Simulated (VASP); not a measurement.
# SnPb3Se4 (P4/mmm) in VASP: notebook

SnPb3Se4 is run at these levels: PBE; tasks: single point.

Everything below comes from runs of VASP 6.6.1. Logs are shortened: lines on timing, memory, paths and dates and some standing lists are left out, and cuts for length are marked.

## Step 1: The cell of the first run

It takes space group P4/mmm (No. 123, tetragonal). The conventional cell has a = 4.371 Å, b = 4.371 Å, c = 12.363 Å, α = 90.00°, β = 90.00°, γ = 90.00°. Within 4.0 Å of Sn (site symmetry 4/mmm) lie 6 Se at 3.04 to 3.09 Å. Pb (site symmetry 4mm) has 6 Se at 3.08 to 3.11 Å within 4.0 Å. Within 4.1 Å of Pb (site symmetry 4/mmm) lie 6 Se at 3.09 to 3.14 Å. Within 4.0 Å of Se (site symmetry 4/mmm) lie 2 Pb at 3.08 Å and 4 Sn at 3.09 Å. Se (site symmetry 4mm) has 1 Sn at 3.04 Å and 5 Pb at 3.09 to 3.14 Å within 4.0 Å. Within 4.1 Å of Se (site symmetry 4/mmm) lie 6 Pb at 3.09 to 3.11 Å.

## Step 2: Single point, PBE

File INCAR:

```
SYSTEM = SnPb3Se4
ALGO     = Normal         ! electronic algorithm
EDIFF    = 1E-6           ! SCF threshold, eV
ENCUT    = 520            ! plane-wave cutoff, eV
GGA      = PE             ! functional
ISIF     = 2              ! what is computed and relaxed
ISMEAR   = 0              ! smearing method
LASPH    = .TRUE.         ! aspherical terms in the spheres
LCHARG   = .FALSE.        ! write CHGCAR
LREAL    = .FALSE.        ! projectors in reciprocal space
LWAVE    = .FALSE.        ! write WAVECAR
NBANDS   = 50             ! bands
NELM     = 100            ! most SCF steps
PREC     = Accurate       ! precision mode
SIGMA    = 0.1            ! smearing width, eV
```

File KPOINTS:

```
k-points
0
G
  4 4 2
  0 0 0
```

File POSCAR:

```
SnPb3Se4
1.0
    4.3711701000      0.0000000000      0.0000000000
    0.0000000000      4.3711701000      0.0000000000
    0.0000000000      0.0000000000     12.3633824000
Sn Pb Se
1 3 4
Direct
    0.5000000000      0.5000000000      0.0000000000
    0.0000000000      0.0000000000      0.7512600000
    0.0000000000      0.0000000000      0.2487400000
    0.5000000000      0.5000000000      0.5000000000
    0.0000000000      0.0000000000      0.0000000000
    0.5000000000      0.5000000000      0.2460470000
    0.0000000000      0.0000000000      0.5000000000
    0.5000000000      0.5000000000      0.7539530000
```

Potentials or basis: VASP PAW PBE potentials, release 64 (Sn_d, Pb_d, Se).

Started as:

```console
$ cat potpaw_PBE.64/Sn_d/POTCAR potpaw_PBE.64/Pb_d/POTCAR potpaw_PBE.64/Se/POTCAR > POTCAR
$ mpirun -np 1 vasp_std > vasp.out
```

OUTCAR:

```text
SYSTEM = SnPb3Se4
   EDIFF = 1E-6
   ENCUT = 520
   GGA = PE
   ISIF = 2
   ISMEAR = 0
   LASPH = .TRUE.
   LREAL = .FALSE.
   NELM = 100
   PREC = Accurate

 ion  position               nearest neighbor table
   1  0.500  0.500  0.000-   6 3.04   8 3.04   5 3.09   5 3.09   5 3.09   5 3.09
   2  0.000  0.000  0.751-   5 3.08   8 3.09   8 3.09   8 3.09   8 3.09   7 3.11
   3  0.000  0.000  0.249-   5 3.08   6 3.09   6 3.09   6 3.09   6 3.09   7 3.11
   4  0.500  0.500  0.500-   7 3.09   7 3.09   7 3.09   7 3.09   8 3.14   6 3.14
   5  0.000  0.000  0.000-   2 3.08   3 3.08   1 3.09   1 3.09   1 3.09   1 3.09
   6  0.500  0.500  0.246-   1 3.04   3 3.09   3 3.09   3 3.09   3 3.09   4 3.14
   7  0.000  0.000  0.500-   4 3.09   4 3.09   4 3.09   4 3.09   2 3.11   3 3.11
   8  0.500  0.500  0.754-   1 3.04   2 3.09   2 3.09   2 3.09   2 3.09   4 3.14

  LATTYP: Found a simple tetragonal cell.
 ALAT       =     4.3711701000
 C/A-ratio  =     2.8283919676

  Lattice vectors:

 A1 = (   4.3711701000,   0.0000000000,   0.0000000000)
 A2 = (   0.0000000000,   4.3711701000,   0.0000000000)
 A3 = (   0.0000000000,   0.0000000000,  12.3633824000)

Analysis of symmetry for initial positions (statically):
=====================================================================
 Subroutine PRICEL returns:
 Original cell was already a primitive cell.

 Routine SETGRP: Setting up the symmetry group for a
 simple tetragonal supercell.

 Subroutine GETGRP returns: Found 16 space group operations
 (whereof 16 operations were pure point group operations)
 out of a pool of 16 trial point group operations.

The static configuration has the point symmetry D_4h.

Analysis of symmetry for dynamics (positions and initial velocities):
=====================================================================
 Subroutine PRICEL returns:
 Original cell was already a primitive cell.

 Routine SETGRP: Setting up the symmetry group for a
 simple tetragonal supercell.

 Subroutine GETGRP returns: Found 16 space group operations
 (whereof 16 operations were pure point group operations)
 out of a pool of 16 trial point group operations.

The dynamic configuration has the point symmetry D_4h.

 Subroutine INISYM returns: Found 16 space group operations
 (whereof 16 operations are pure point group operations),
 and found     1 'primitive' translations

[... 99 lines left out ...]
   ISIF   =      2    stress and relaxation
   ISYM   =      2    0-nonsym 1-usesym 2-fastsym
   POTIM  = 0.5000    time-step for ionic-motion
   TEBEG  =    0.0;   TEEND  =   0.0 temperature during run
   PSTRESS=    0.0 pullay stress
   NELECT =      80.0000    total number of electrons
   NUPDOWN=      -1.0000    fix difference up-down
   EMIN   =  10.00;   EMAX   =-10.00  energy-range for DOS
   EFERMI =   0.00;   METHOD = LEGACY
   ISMEAR =     0;   SIGMA  =   0.10  broadening in eV -4-tet -1-fermi 0-gaus
   EFERMI_NEDOS =   21; number of points for ismear=-14 and -15
   IALGO  =     38    algorithm
   IMIX   =      4    mixing-type and parameters
     AMIX     =   0.40;   BMIX     =  1.00
     AMIX_MAG =   1.60;   BMIX_MAG =  1.00
  volume/ion in A,a.u.               =      29.53       199.27
  Fermi-wavevector in a.u.,A,eV,Ry     =   1.141109  2.156384 17.716561  1.302130
  Thomas-Fermi vector in A             =   2.277810
   LORBIT       =      0    0 simple, 1 ext, 2 COOP (PROOUT), +10 PAW based schemes
   GGA     = PE    functional components
   LHFCALC =     F    Hartree Fock is set to
   AEXX    =    0.0000 exact exchange contribution
   IVDW    =     0    specifies the selected vdW correction
   LEPSILON=     F    determine dielectric tensor
   LRPA    =     F    only Hartree local field effects (RPA)
 non-spin polarized calculation
 Gauss-broadening in eV      SIGMA  =   0.10
  energy-cutoff  :      520.00
  volume of cell :      236.23
 maximum number of plane-waves:      6408
 NGX is ok and might be reduce to    36

 number of electron      80.0000000 magnetization

 Free energy of the ion-electron system (eV)
  ---------------------------------------------------
  ext. energy  EPLUGINS =         0.00000000
  ---------------------------------------------------
  free energy    TOTEN  =       -32.73211471 eV

  energy without entropy =      -32.72257222  energy(sigma->0) =      -32.72734346

 E-fermi :   4.9668     XC(G=0):  -9.3608

 val. band max:        4.6167226448   @ k =   0.5000   0.0000   0.0000
 cond. band min:       4.9865073887   @ k =   0.5000   0.0000   0.0000
 fundamental gap:      0.3697847439
 Fermi energy:         4.9667673221

 k-point     1 :       0.0000    0.0000    0.0000
  band No.  band energies     occupation
      1     -16.7774      2.00000
      2     -16.7773      2.00000
      3     -16.7677      2.00000
      4     -16.7671      2.00000
      5     -16.7671      2.00000
      6     -12.2217      2.00000
[... 625 lines left out ...]
     49      10.1411      0.00000
     50      10.1751      0.00000

------------------------ aborting loop because EDIFF is reached ----------------------------------------

  FORCE on cell =-STRESS in cart. coord.  units (eV):
  Direction    XX          YY          ZZ          XY          YZ          ZX
  --------------------------------------------------------------------------------------
  -------------------------------------------------------------------------------------
  Total       -0.1738774     -0.1738774     -0.2525230      0.0000000      0.0000000      0.0000000
  in kB       -1.1792911     -1.1792911     -1.7126902      0.0000000      0.0000000      0.0000000
  external PRESSURE =      -1.3570908 kB  Pullay stress =       0.0000000 kB

 VOLUME and BASIS-vectors are now :
 -----------------------------------------------------------------------------
  energy-cutoff  :      520.00
  volume of cell :      236.23
      direct lattice vectors                 reciprocal lattice vectors
     4.371170100  0.000000000  0.000000000     0.228771697  0.000000000  0.000000000
     0.000000000  4.371170100  0.000000000     0.000000000  0.228771697  0.000000000
     0.000000000  0.000000000 12.363382400     0.000000000  0.000000000  0.080884014

 POSITION                                       TOTAL-FORCE (eV/Angst)
 -----------------------------------------------------------------------------------
      2.18559      2.18559      0.00000        -0.000000     -0.000000      0.000000
      0.00000      0.00000      9.28811         0.000000      0.000000     -0.022671
      0.00000      0.00000      3.07527        -0.000000     -0.000000      0.022671
      2.18559      2.18559      6.18169        -0.000000     -0.000000      0.000000
      0.00000      0.00000      0.00000        -0.000000     -0.000000      0.000000
      2.18559      2.18559      3.04197        -0.000000     -0.000000     -0.029464
      0.00000      0.00000      6.18169        -0.000000     -0.000000      0.000000
      2.18559      2.18559      9.32141         0.000000      0.000000      0.029464
 -----------------------------------------------------------------------------------
    total drift:                                0.000000      0.000000      0.000000

  FREE ENERGIE OF THE ION-ELECTRON SYSTEM (eV)
  ---------------------------------------------------
  free  energy   TOTEN  =       -32.7321147064 eV

  energy  without entropy=      -32.7225722171  energy(sigma->0) =      -32.72734346
```

OSZICAR:

```text
N       E                     dE             d eps       ncg     rms          rms(c)
DAV:   1     0.902251319999E+03    0.90225E+03   -0.35806E+04  1216   0.176E+03
DAV:   2     0.107923277791E+03   -0.79433E+03   -0.76839E+03  1208   0.489E+02
DAV:   3    -0.240334737486E+02   -0.13196E+03   -0.12479E+03  1532   0.208E+02
DAV:   4    -0.334885614811E+02   -0.94551E+01   -0.92099E+01  1470   0.550E+01
DAV:   5    -0.338793961015E+02   -0.39083E+00   -0.38950E+00  1542   0.117E+01    0.552E+00
DAV:   6    -0.327169754908E+02    0.11624E+01   -0.23056E+00  1640   0.735E+00    0.308E+00
DAV:   7    -0.327243661463E+02   -0.73907E-02   -0.67506E-01  1680   0.272E+00    0.169E+00
DAV:   8    -0.327350892519E+02   -0.10723E-01   -0.77379E-02  1594   0.195E+00    0.313E-01
DAV:   9    -0.327314401192E+02    0.36491E-02   -0.12951E-02  1614   0.789E-01    0.116E-01
DAV:  10    -0.327320261321E+02   -0.58601E-03   -0.19122E-03  1586   0.166E-01    0.492E-02
DAV:  11    -0.327321132443E+02   -0.87112E-04   -0.15441E-04  1544   0.883E-02    0.120E-02
DAV:  12    -0.327321139196E+02   -0.67527E-06   -0.15282E-05  1492   0.258E-02    0.560E-03
DAV:  13    -0.327321147064E+02   -0.78683E-06   -0.97188E-07   922   0.567E-03
   1 F= -.32732115E+02 E0= -.32727343E+02  d E =-.954249E-02
```

stdout:

```text
POSCAR found type information on POSCAR SnPbSe
 POSCAR found :  3 types and       8 ions
 scaLAPACK will be used
 LDA part: xc-table for (Slater+PW92), standard interpolation
 POSCAR, INCAR and KPOINTS ok, starting setup
 FFT: planning ... GRIDC
 FFT: planning ... GRID_SOFT
 FFT: planning ... GRID
 WAVECAR not read
 entering main loop
```

Wall time 1.9 min (1 thread of Intel Xeon 6975P-C (Granite Rapids), shared host); peak memory 0.4 GiB.

Results:

```yaml
Free_energy: -32.7321 eV
Pressure: -0.1 GPa
Largest_force: 0.029 eV/Å
Band_gap_on_the_k_mesh: 0.01 eV
```

Forces on the atoms (eV/Å):
```
Sn   0.000  0.000  0.000
Pb   0.000  0.000 -0.023
Pb   0.000  0.000  0.023
Pb   0.000  0.000  0.000
Se   0.000  0.000  0.000
Se   0.000  0.000 -0.029
Se   0.000  0.000  0.000
Se   0.000  0.000  0.029
```

Caveat: the smearing spreads over this small gap; spin-orbit coupling is left out, which moves the levels of the heavy elements. A k mesh can miss the band edges.

## Step 3: Single point, PBE

File INCAR:

```
PREC = Accurate
ENCUT = 520
EDIFF = 1E-6
ISMEAR = 0
SIGMA = 0.2
LREAL = F
LASPH = T
NELM = 100
ALGO = Normal
ISIF = 2
LWAVE = F
LCHARG = F
GGA = PE
NBANDS = 50
```

File KPOINTS:

```
Automatic mesh
0
Gamma
  6 6 2
```

POSCAR is that of step 2.

Potentials or basis: VASP PAW PBE potentials, release 64 (Sn_d, Pb_d, Se).

Started as:

```console
$ cat potpaw_PBE.64/Sn_d/POTCAR potpaw_PBE.64/Pb_d/POTCAR potpaw_PBE.64/Se/POTCAR > POTCAR
$ mpirun -np 1 vasp_std > vasp.out
```

It took 3.2 min on 1 thread of Intel Xeon 6975P-C (Granite Rapids), shared host; peak memory 0.46 GiB.

The run converged. Its results:

* Free energy: -32.7701 eV
* Pressure: -0.1 GPa
* Largest force: 0.009 eV/Å
* Band gap on the k mesh: 0.02 eV

Forces in eV/Å, atoms in the order of the input:
```
Sn   0.000  0.000  0.000
Pb   0.000  0.000 -0.009
Pb   0.000  0.000  0.009
Pb   0.000  0.000  0.000
Se   0.000  0.000  0.000
Se   0.000  0.000 -0.004
Se   0.000  0.000  0.000
Se   0.000  0.000  0.004
```

Stress tensor (GPa, compression positive):
```
-0.22  0.00  0.00
 0.00 -0.22  0.00
 0.00  0.00  0.23
```

Levels at points of the mesh, in eV from the valence-band top:
| k point | band 37 | band 38 | band 39 | band 40 | band 41 | band 42 | band 43 | band 44 |
| --- | --- | --- | --- | --- | --- | --- | --- | --- |
| (0.00, 0.00, 0.00) | -2.08 | -2.08 | -1.86 | -1.76 | 1.93 | 2.06 | 3.38 | 4.03 |
| (0.50, 0.00, 0.00) | -1.07 | -0.96 | -0.37 | 0.00 | 0.02 | 0.02 | 0.98 | 1.11 |
| (0.50, 0.50, 0.00) | -3.38 | -3.38 | -1.07 | -0.98 | 1.44 | 1.60 | 3.40 | 3.40 |
| (0.00, 0.00, 0.50) | -2.27 | -2.27 | -1.38 | -1.28 | 2.22 | 2.32 | 3.50 | 3.72 |
| (0.50, 0.00, 0.50) | -0.88 | -0.87 | -0.86 | -0.45 | 0.55 | 0.61 | 0.65 | 0.67 |
| (0.50, 0.50, 0.50) | -2.57 | -2.45 | -2.43 | -2.24 | 3.27 | 3.32 | 3.43 | 3.48 |

Caveat: the smearing spreads over this small gap; spin-orbit coupling is left out, which moves the levels of the heavy elements. A k mesh can miss the band edges.

[end of part 1 of 3]

The gap in the log of VASP goes by the Fermi energy; the results here count the filled bands.